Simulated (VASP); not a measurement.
# Ag (Fm-3m) in VASP: single point with PBEsol

Aim: the single point of Ag with PBEsol.

Everything below comes from runs of VASP 6.6.1. Logs are shortened: lines on timing, memory, paths and dates and some standing lists are left out, and cuts for length are marked.

## Step 1: The cell of the first run

Symmetry: Fm-3m, No. 225, cubic system. Conventional cell: a = 4.054 Å, b = 4.054 Å, c = 4.054 Å, α = 90.00°, β = 90.00°, γ = 90.00°. Ag (site symmetry m-3m) has 12 Ag at 2.87 Å within 3.8 Å.

## Step 2: Single point, PBEsol

Contents of POSCAR:

```
Ag
1.0
    0.0000000000      2.0271093284      2.0271093284
    2.0271093284      0.0000000000      2.0271093284
    2.0271093284      2.0271093284      0.0000000000
Ag
1
Direct
    0.0000000000      0.0000000000      0.0000000000
```

Contents of INCAR.step1:

```
  ALGO = Normal
  EDIFF = 1E-6
  ENCUT = 400
  GGA = PS
  GGA_COMPAT = F
  ISIF = 2
  ISMEAR = 0
  LASPH = T
  LCHARG = T
  LMAXMIX = 4
  LORBIT = 11
  LREAL = F
  LWAVE = F
  NBANDS = 12
  NEDOS = 2001
  NELM = 120
  PREC = Accurate
  SIGMA = 0.05
```

Contents of KPOINTS.step1:

```
k-points
0
Gamma
  18 18 18
```

Contents of INCAR.step2:

```
  ALGO = Normal
  EDIFF = 1E-6
  ENCUT = 400
  GGA = PS
  GGA_COMPAT = F
  ICHARG = 11
  ISIF = 2
  ISMEAR = -5
  LASPH = T
  LCHARG = F
  LMAXMIX = 4
  LORBIT = 11
  LREAL = F
  LWAVE = F
  NBANDS = 12
  NEDOS = 2001
  NELM = 120
  PREC = Accurate
  SIGMA = 0.05
```

Contents of KPOINTS.step2:

```
k-points
0
Gamma
  27 27 27
```

Potentials or basis: VASP PAW PBE potentials, release 64 (Ag).

Command:

```console
> cat potpaw_PBE.64/Ag/POTCAR > POTCAR
> cp INCAR.step1 INCAR
> cp KPOINTS.step1 KPOINTS
> mpirun -np 1 vasp_std > vasp.out
> cp INCAR.step2 INCAR
> cp KPOINTS.step2 KPOINTS
> mpirun -np 1 vasp_std > vasp.out
```

OUTCAR:

```text
EDIFF = 1E-6
   ENCUT = 400
   GGA = PS
   ICHARG = 11
   ISIF = 2
   ISMEAR = -5
   LASPH = T
   LORBIT = 11
   LREAL = F
   NELM = 120
   PREC = Accurate

 ion  position               nearest neighbor table
   1  0.000  0.000  0.000-

  LATTYP: Found a face centered cubic cell.
 ALAT       =     4.0542186568

  Lattice vectors:

 A1 = (   0.0000000000,   2.0271093284,   2.0271093284)
 A2 = (   2.0271093284,   0.0000000000,   2.0271093284)
 A3 = (   2.0271093284,   2.0271093284,   0.0000000000)

Analysis of symmetry for initial positions (statically):
=====================================================================
 Subroutine PRICEL returns:
 Original cell was already a primitive cell.

 Routine SETGRP: Setting up the symmetry group for a
 face centered cubic supercell.

 Subroutine GETGRP returns: Found 48 space group operations
 (whereof 48 operations were pure point group operations)
 out of a pool of 48 trial point group operations.

The static configuration has the point symmetry O_h .

Analysis of symmetry for dynamics (positions and initial velocities):
=====================================================================
 Subroutine PRICEL returns:
 Original cell was already a primitive cell.

 Routine SETGRP: Setting up the symmetry group for a
 face centered cubic supercell.

 Subroutine GETGRP returns: Found 48 space group operations
 (whereof 48 operations were pure point group operations)
 out of a pool of 48 trial point group operations.

The dynamic configuration has the point symmetry O_h .

 Subroutine INISYM returns: Found 48 space group operations
 (whereof 48 operations are pure point group operations),
 and found     1 'primitive' translations

----------------------------------------------------------------------------------------

                                     Primitive cell

  volume of cell :      16.6595

  direct lattice vectors                    reciprocal lattice vectors
     0.000000000  2.027109328  2.027109328    -0.246656652  0.246656652  0.246656652
     2.027109328  0.000000000  2.027109328     0.246656652 -0.246656652  0.246656652
     2.027109328  2.027109328  0.000000000     0.246656652  0.246656652 -0.246656652

  length of vectors
     2.866765505  2.866765505  2.866765505     0.427221853  0.427221853  0.427221853

  position of ions in fractional coordinates (direct lattice)
     0.000000000  0.000000000  0.000000000

  ion indices of the primitive-cell ions
   primitive index   ion index
                 1           1

----------------------------------------------------------------------------------------

 KPOINTS: k-points

Automatic generation of k-mesh.
 Grid dimensions read from file:
 generate k-points for:   27   27   27

 Generating k-lattice:

  Cartesian coordinates                     Fractional coordinates (reciprocal lattice)
    -0.009135432  0.009135432  0.009135432     0.037037037  0.000000000  0.000000000
     0.009135432 -0.009135432  0.009135432     0.000000000  0.037037037  0.000000000
     0.009135432  0.009135432 -0.009135432     0.000000000  0.000000000  0.037037037

  Length of vectors
     0.015823032  0.015823032  0.015823032

  Shift w.r.t. Gamma in fractional coordinates (k-lattice)
     0.000000000  0.000000000  0.000000000

 TETIRR: Found   2653 inequivalent tetrahedra from   118098

 Subroutine IBZKPT returns following result:
 ===========================================

 Found    560 irreducible k-points:

 Following reciprocal coordinates:
            Coordinates               Weight
  0.000000  0.000000  0.000000      1.000000
  0.037037  0.000000  0.000000      8.000000
  0.074074  0.000000  0.000000      8.000000
  0.111111  0.000000  0.000000      8.000000
  0.148148  0.000000  0.000000      8.000000
  0.185185  0.000000  0.000000      8.000000
[... 16 lines left out ...]
  0.333333  0.037037  0.000000     24.000000
  0.370370  0.037037  0.000000     24.000000
 [... further k-points ...]
   k-points           NKPTS =    560   k-points in BZ     NKDIM =    560   number of bands    NBANDS=     12
   number of dos      NEDOS =   2001   number of ions     NIONS =      1
   total plane-waves  NPLWV =   8000
   dimension x,y,z NGX =    20 NGY =   20 NGZ =   20
   dimension x,y,z NGXF=    40 NGYF=   40 NGZF=   40
   ions per type =               1
   NGX,Y,Z   is equivalent  to a cutoff of  11.60, 11.60, 11.60 a.u.
   NGXF,Y,Z  is equivalent  to a cutoff of  23.20, 23.20, 23.20 a.u.
 SYSTEM =  unknown system
   PREC   = accura    normal or accurate (medium, high low for compatibility)
   ISTART =      0    job   : 0-new  1-cont  2-samecut
   ICHARG =     11    charge: 1-file 2-atom 10-const
   ISPIN  =      1    spin polarized calculation?
   LNONCOLLINEAR =      F non collinear calculations
   LSORBIT =      F    spin-orbit coupling
   LASPH  =      T    aspherical Exc in radial PAW
   ENCUT  =  400.0 eV  29.40 Ry    5.42 a.u.   4.67  4.67  4.67*2*pi/ulx,y,z
   NELM   =    120;   NELMIN=  2; NELMDL=  0     # of ELM steps
   EDIFF  = 0.1E-05   stopping-criterion for ELM
   LREAL  =      F    real-space projection
   EDIFFG = 0.1E-04   stopping-criterion for IOM
   NSW    =      0    number of steps for IOM
   IBRION =     -1    ionic relax: 0-MD 1-quasi-New 2-CG
   NFREE  =      0    steps in history (QN), initial steepest desc. (CG)
   ISIF   =      2    stress and relaxation
   ISYM   =      2    0-nonsym 1-usesym 2-fastsym
   POTIM  = 0.5000    time-step for ionic-motion
   TEBEG  =    0.0;   TEEND  =   0.0 temperature during run
   PSTRESS=    0.0 pullay stress
   NELECT =      11.0000    total number of electrons
   NUPDOWN=      -1.0000    fix difference up-down
   EMIN   =  10.00;   EMAX   =-10.00  energy-range for DOS
   EFERMI =   0.00;   METHOD = LEGACY
   ISMEAR =    -5;   SIGMA  =   0.05  broadening in eV -4-tet -1-fermi 0-gaus
   EFERMI_NEDOS =   21; number of points for ismear=-14 and -15
   IALGO  =     38    algorithm
   IMIX   =      4    mixing-type and parameters
     AMIX     =   0.40;   BMIX     =  1.00
     AMIX_MAG =   1.60;   BMIX_MAG =  1.00
  volume/ion in A,a.u.               =      16.66       112.42
  Fermi-wavevector in a.u.,A,eV,Ry     =   1.425559  2.693916 27.650014  2.032219
  Thomas-Fermi vector in A             =   2.545930
   LORBIT       =     11    0 simple, 1 ext, 2 COOP (PROOUT), +10 PAW based schemes
   GGA     = PS    functional components
   LHFCALC =     F    Hartree Fock is set to
   AEXX    =    0.0000 exact exchange contribution
   IVDW    =     0    specifies the selected vdW correction
   LEPSILON=     F    determine dielectric tensor
   LRPA    =     F    only Hartree local field effects (RPA)
 non-spin polarized calculation
 Fermi weights with tetrahedron method with Bloechl corrections
  energy-cutoff  :      400.00
  volume of cell :       16.66
 maximum number of plane-waves:       316

 number of electron      11.0000009 magnetization

 Free energy of the ion-electron system (eV)
  ---------------------------------------------------
  ext. energy  EPLUGINS =         0.00000000
  ---------------------------------------------------
  free energy    TOTEN  =        -3.30932678 eV

  energy without entropy =       -3.30932678  energy(sigma->0) =       -3.30932678

 E-fermi :   8.5822     XC(G=0): -12.5508

 val. band max:        8.5676178776   @ k =  -0.3333   0.1852   0.0741
 cond. band min:       8.5966896949   @ k =   0.4815   0.1481   0.0000
 fundamental gap:      0.0290718173
 Fermi energy:         8.5821914507

 k-point     1 :       0.0000    0.0000    0.0000
  band No.  band energies     occupation
      1       0.5539      2.00000
      2       3.7034      2.00000
      3       3.7034      2.00000
      4       3.7034      2.00000
      5       4.7942      2.00000
      6       4.7942      2.00000
      7      24.5924      0.00000
      8      28.3019      0.00000
      9      28.3019      0.00000
     10      28.3019      0.00000
     11      33.1803      0.00000
     12      34.4629      0.00000

 k-point     2 :       0.0370    0.0000    0.0000
  band No.  band energies     occupation
      1       0.5979      2.00000
      2       3.6924      2.00000
      3       3.7160      2.00000
      4       3.7160      2.00000
      5       4.7888      2.00000
      6       4.7888      2.00000
      7      24.6097      0.00000
      8      27.8924      0.00000
      9      28.3241      0.00000
     10      28.3241      0.00000
     11      33.3776      0.00000
     12      34.4225      0.00000

 k-point     3 :       0.0741    0.0000    0.0000
  band No.  band energies     occupation
      1       0.7281      2.00000
      2       3.6621      2.00000
      3       3.7523      2.00000
      4       3.7523      2.00000
      5       4.7754      2.00000
      6       4.7754      2.00000
      7      24.6244      0.00000
      8      26.9627      0.00000
      9      28.3859      0.00000
     10      28.3859      0.00000
     11      33.1248      0.00000
     12      34.2217      0.00000
[... 286 lines left out ...]
 k-point    23 :       0.3333    0.0370    0.0000
  band No.  band energies     occupation
      1       2.1620      2.00000
      2       3.8196      2.00000
      3       3.8639      2.00000
      4       4.6534      2.00000
      5       5.2667      2.00000
      6       5.3487      2.00000
      7      17.1317      0.00000
      8      24.6453      0.00000
      9      26.9851      0.00000
     10      28.3761      0.00000
     11      31.2413      0.00000
     12      32.1654      0.00000

 k-point    24 :       0.3704    0.0370    0.0000
  band No.  band energies     occupation
      1       2.1428      2.00000
      2       3.7677      2.00000
      3       3.8148      2.00000
      4       5.0194      2.00000
      5       5.3979      2.00000
      6       5.8655      2.00000
      7      15.7679      0.00000
      8      24.3656      0.00000
      9      26.7314      0.00000
     10      27.7673      0.00000
     11      31.4935      0.00000
     12      32.0583      0.00000

 [... further k-points ...]

------------------------ aborting loop because EDIFF is reached ----------------------------------------

  FORCE on cell =-STRESS in cart. coord.  units (eV):
  Direction    XX          YY          ZZ          XY          YZ          ZX
  --------------------------------------------------------------------------------------
  -------------------------------------------------------------------------------------
  Total       -0.1010079     -0.1010079     -0.1010079      0.0000000      0.0000000      0.0000000
  in kB       -9.7141403     -9.7141403     -9.7141403      0.0000000      0.0000000      0.0000000
  external PRESSURE =      -9.7141403 kB  Pullay stress =       0.0000000 kB

 VOLUME and BASIS-vectors are now :
 -----------------------------------------------------------------------------
  energy-cutoff  :      400.00
  volume of cell :       16.66
      direct lattice vectors                 reciprocal lattice vectors
     0.000000000  2.027109328  2.027109328    -0.246656652  0.246656652  0.246656652
     2.027109328  0.000000000  2.027109328     0.246656652 -0.246656652  0.246656652
     2.027109328  2.027109328  0.000000000     0.246656652  0.246656652 -0.246656652

 POSITION                                       TOTAL-FORCE (eV/Angst)
 -----------------------------------------------------------------------------------
      0.00000      0.00000      0.00000        -0.000000     -0.000000     -0.000000
 -----------------------------------------------------------------------------------
    total drift:                                0.000000      0.000000     -0.000000

  FREE ENERGIE OF THE ION-ELECTRON SYSTEM (eV)
  ---------------------------------------------------
  free  energy   TOTEN  =        -3.3093267808 eV

  energy  without entropy=       -3.3093267808  energy(sigma->0) =       -3.30932678

 total charge

# of ion       s       p       d       tot
------------------------------------------
    1        0.425   0.318   9.146   9.888
```

Wall time 52 s (1 thread of Intel Xeon 8481C, shared host); peak memory 0.18 GiB.

Results:

- Valence electrons inside the program's atomic spheres: Ag 9.89

Caveat: the PAW data sets were made with another functional, which shifts forces and pressure a little.
